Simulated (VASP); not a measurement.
NbC (Niobocarbide), 2 atoms in the cell. The structure is cubic, space group Fm-3m (No. 225). The conventional cell has a = 4.469 Å, b = 4.469 Å, c = 4.469 Å, α = 90.00°, β = 90.00°, γ = 90.00°. Nb (site symmetry m-3m) has 6 C at 2.23 Å within 3.0 Å. Within 3.0 Å of C (site symmetry m-3m) lie 6 Nb at 2.23 Å. 

```yaml
Program: VASP 6.6.1
Task: single point
Functional: LDA
Potentials_or_basis: VASP PAW LDA potentials, release 64 (Nb_sv, C)
Cutoff: 600 eV
k_mesh: 10 × 10 × 10
Occupations: fermi-dirac, width 0.05 eV
Spin: no spin polarisation
Dipole_correction: no
Further_INCAR_settings: ALGO = Normal; EDIFF = 1e-06; NBANDS = 16
```

Potentials or basis: VASP PAW LDA potentials, release 64 (Nb_sv, C).

Launch:

```bash
$ cat potpaw_LDA.64/Nb_sv/POTCAR potpaw_LDA.64/C/POTCAR > POTCAR
$ mpirun -np 1 vasp_std > vasp.out
```

Hardware: 1 thread of Intel Xeon 6975P-C, with other jobs on the host.

**Question.** Estimate the wall time of this run.

**Answer.** It took 23 s on 1 thread of Intel Xeon 6975P-C (shared host), peak memory 0.15 GiB. Counts: scf iterations 12, k points 47.
